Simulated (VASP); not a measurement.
# K3TaO3 (P1) in VASP: single point with PBE

Aim: the single point of K3TaO3 with PBE.

Program: VASP 6.6.1. These are calculated values, not measurements. Logs are shortened: lines on timing, memory, paths and dates and some standing lists are left out, and cuts for length are marked.

## Step 1: The cell of the first run

The typed cell holds 7 atoms: a = 3.892 Å, b = 3.891 Å, c = 13.406 Å, α = 90.32°, β = 89.19°, γ = 89.99°.

## Step 2: Single point, PBE

INCAR

```
PREC = Accurate
ENCUT = 700
EDIFF = 1E-6
ISMEAR = 0
SIGMA = 0.2
LREAL = False
LASPH = True
NELM = 120
ALGO = Normal
ISIF = 2
LWAVE = False
LCHARG = False
GGA = PE
NBANDS = 38
GGA_COMPAT = False
```

KPOINTS

```
Automatic mesh
0
Gamma
  6 6 2
```

POSCAR

```
K3TaO3
1.0
    3.8918831015      0.0004209953      0.0274670808
    0.0002353430      3.8912898472     -0.0109028417
    0.0944522072     -0.0378881980     13.4055716934
K Ta O
3 1 3
Direct
   -0.0030811830     -0.0004665002      0.5391148770
    0.4919601013      0.5030615886      0.2213469603
    0.5096188437      0.4968035557      0.8358669151
    0.0011931093     -0.0001639351      0.0221023865
    0.9946541982      0.0022821759      0.1572274547
    0.0028016574      0.4992148453      0.9871334299
    0.5028532731     -0.0007317301      0.9872079764
```

Potentials or basis: VASP PAW PBE potentials, release 64 (K_sv, Ta_sv_GW, O).

Launch:

```
$ cat potpaw_PBE.64/K_sv/POTCAR potpaw_PBE.64/Ta_sv_GW/POTCAR potpaw_PBE.64/O/POTCAR > POTCAR
$ mpirun -np 1 vasp_std > vasp.out
```

OUTCAR:

```text
PREC = Accurate
   ENCUT = 700
   EDIFF = 1E-6
   ISMEAR = 0
   LREAL = False
   LASPH = True
   NELM = 120
   ISIF = 2
   GGA = PE

 ion  position               nearest neighbor table
   1  0.997  1.000  0.539-
   2  0.492  0.503  0.221-   5 2.88   5 2.88   5 2.88   5 2.89
   3  0.510  0.497  0.836-   6 2.81   7 2.81   6 2.81   7 2.81
   4  0.001  1.000  0.022-   5 1.81   6 2.00   7 2.00   6 2.00   7 2.00
   5  0.995  0.002  0.157-   4 1.81   2 2.88   2 2.88   2 2.88   2 2.89
   6  0.003  0.499  0.987-   4 2.00   4 2.00   3 2.81   3 2.81
   7  0.503  0.999  0.987-   4 2.00   4 2.00   3 2.81   3 2.81

  LATTYP: Found a triclinic cell.
 ALAT       =    13.9066758076
 B/A-ratio  =     0.2798641531
 C/A-ratio  =     0.2798156211
 COS(alpha) =     0.0001488736
 COS(beta)  =     0.0054665912
 COS(gamma) =     0.2662697023

  Lattice vectors:

 A1 = (  -3.7974308943,  -0.0383091933,  13.3781046126)
 A2 = (  -3.8918831015,  -0.0004209953,  -0.0274670808)
 A3 = (  -0.0002353430,  -3.8912898472,   0.0109028417)

Analysis of symmetry for initial positions (statically):
=====================================================================
 Subroutine PRICEL returns:
 Original cell was already a primitive cell.

 Routine SETGRP: Setting up the symmetry group for a
 triclinic supercell.

 Subroutine GETGRP returns: Found  1 space group operations
 (whereof  1 operations were pure point group operations)
 out of a pool of  2 trial point group operations.

The static configuration has the point symmetry C_1 .

Analysis of symmetry for dynamics (positions and initial velocities):
=====================================================================
 Subroutine PRICEL returns:
 Original cell was already a primitive cell.

 Routine SETGRP: Setting up the symmetry group for a
 triclinic supercell.

 Subroutine GETGRP returns: Found  1 space group operations
 (whereof  1 operations were pure point group operations)
 out of a pool of  2 trial point group operations.

The dynamic configuration has the point symmetry C_1 .

 Subroutine INISYM returns: Found  1 space group operations
 (whereof  1 operations are pure point group operations),
 and found     1 'primitive' translations

----------------------------------------------------------------------------------------

                                     Primitive cell
[... 104 lines left out ...]
   NSW    =      0    number of steps for IOM
   IBRION =     -1    ionic relax: 0-MD 1-quasi-New 2-CG
   NFREE  =      0    steps in history (QN), initial steepest desc. (CG)
   ISIF   =      2    stress and relaxation
   ISYM   =      2    0-nonsym 1-usesym 2-fastsym
   POTIM  = 0.5000    time-step for ionic-motion
   TEBEG  =    0.0;   TEEND  =   0.0 temperature during run
   PSTRESS=    0.0 pullay stress
   NELECT =      58.0000    total number of electrons
   NUPDOWN=      -1.0000    fix difference up-down
   EMIN   =  10.00;   EMAX   =-10.00  energy-range for DOS
   EFERMI =   0.00;   METHOD = LEGACY
   ISMEAR =     0;   SIGMA  =   0.20  broadening in eV -4-tet -1-fermi 0-gaus
   EFERMI_NEDOS =   21; number of points for ismear=-14 and -15
   IALGO  =     38    algorithm
   IMIX   =      4    mixing-type and parameters
     AMIX     =   0.40;   BMIX     =  1.00
     AMIX_MAG =   1.60;   BMIX_MAG =  1.00
  volume/ion in A,a.u.               =      29.00       195.71
  Fermi-wavevector in a.u.,A,eV,Ry     =   1.078234  2.037566 15.817972  1.162588
  Thomas-Fermi vector in A             =   2.214167
   LORBIT       =      0    0 simple, 1 ext, 2 COOP (PROOUT), +10 PAW based schemes
   GGA     = PE    functional components
   LHFCALC =     F    Hartree Fock is set to
   AEXX    =    0.0000 exact exchange contribution
   IVDW    =     0    specifies the selected vdW correction
   LEPSILON=     F    determine dielectric tensor
   LRPA    =     F    only Hartree local field effects (RPA)
 non-spin polarized calculation
 Gauss-broadening in eV      SIGMA  =   0.20
  energy-cutoff  :      700.00
  volume of cell :      203.01
 maximum number of plane-waves:      8559
 NGX is ok and might be reduce to    36

 number of electron      58.0000000 magnetization

 Free energy of the ion-electron system (eV)
  ---------------------------------------------------
  ext. energy  EPLUGINS =         0.00000000
  ---------------------------------------------------
  free energy    TOTEN  =       -45.25708277 eV

  energy without entropy =      -45.21130831  energy(sigma->0) =      -45.23419554

 E-fermi :   2.2766     XC(G=0):  -7.4435

 val. band max:        2.2617714297   @ k =   0.0000   0.3333   0.5000
 cond. band min:       2.2898991227   @ k =   0.3333   0.3333  -0.0000
 fundamental gap:      0.0281276929
 Fermi energy:         2.2766280844

 k-point     1 :       0.0000    0.0000    0.0000
  band No.  band energies     occupation
      1     -68.3536      2.00000
      2     -35.1236      2.00000
      3     -34.7748      2.00000
      4     -34.7746      2.00000
      5     -29.9894      2.00000
      6     -29.7840      2.00000
[... 973 lines left out ...]
     37       5.1571      0.00000
     38       5.4556      0.00000

 [... further k-points ...]

------------------------ aborting loop because EDIFF is reached ----------------------------------------

  FORCE on cell =-STRESS in cart. coord.  units (eV):
  Direction    XX          YY          ZZ          XY          YZ          ZX
  --------------------------------------------------------------------------------------
  -------------------------------------------------------------------------------------
  Total       -0.0157678     -0.0062250      0.2372433     -0.0049076      0.0225257     -0.0347551
  in kB       -0.1244426     -0.0491288      1.8723669     -0.0387317      0.1777766     -0.2742937
  external PRESSURE =       0.5662652 kB  Pullay stress =       0.0000000 kB

 VOLUME and BASIS-vectors are now :
 -----------------------------------------------------------------------------
  energy-cutoff  :      700.00
  volume of cell :      203.01
      direct lattice vectors                 reciprocal lattice vectors
     3.891883101  0.000420995  0.027467081     0.256957805 -0.000020613 -0.001810517
     0.000235343  3.891289847 -0.010902842    -0.000032927  0.256986236  0.000726553
     0.094452207 -0.037888198 13.405571693    -0.000526515  0.000209051  0.074600149

 POSITION                                       TOTAL-FORCE (eV/Angst)
 -----------------------------------------------------------------------------------
      3.93105      3.86947      7.24363         0.001669     -0.000162     -0.002422
      1.93568      1.94938      2.97531         0.000411      0.000824      0.009347
      2.06244      1.90175     11.21386        -0.000809     -0.001403     -0.020596
      0.00697      3.88982      0.28543        -0.000350     -0.000052     -0.156145
      3.88593      0.00334      2.13502        -0.000279      0.001148      0.164930
      0.10426      1.90519     13.22772        -0.000073     -0.000756      0.002542
      2.05053      3.85125     13.23700        -0.000570      0.000400      0.002344
 -----------------------------------------------------------------------------------
    total drift:                                0.000073     -0.000122     -0.000556

  FREE ENERGIE OF THE ION-ELECTRON SYSTEM (eV)
  ---------------------------------------------------
  free  energy   TOTEN  =       -45.2570827724 eV

  energy  without entropy=      -45.2113083075  energy(sigma->0) =      -45.23419554
```

stdout:

```text
POSCAR found type information on POSCAR K TaO
 POSCAR found :  3 types and       7 ions
 scaLAPACK will be used
 LDA part: xc-table for (Slater+PW92), standard interpolation
 POSCAR, INCAR and KPOINTS ok, starting setup
 FFT: planning ... GRIDC
 FFT: planning ... GRID_SOFT
 FFT: planning ... GRID
 WAVECAR not read
 entering main loop
```

Run time: 11 min. Hardware: 1 thread of Intel Xeon Platinum 8259CL at 2.50GHz (Skylake/Cascade Lake), shared host; peak memory 0.69 GiB.

What came out:

* Free energy: -45.2571 eV
* Pressure: 0.1 GPa
* Largest force: 0.165 eV/Å
* Band gap on the k mesh: zero (bands 29 and 30 overlap by 1.55 eV)

Forces on the atoms (eV/Å):
```
K    0.002  0.000 -0.002
K    0.000  0.001  0.009
K   -0.001 -0.001 -0.021
Ta   0.000  0.000 -0.156
O    0.000  0.001  0.165
O    0.000 -0.001  0.003
O   -0.001  0.000  0.002
```

Caveat: spin-orbit coupling is left out, which moves the levels of the heavy elements.

The gap in the log of VASP goes by the Fermi energy; the results here count the filled bands.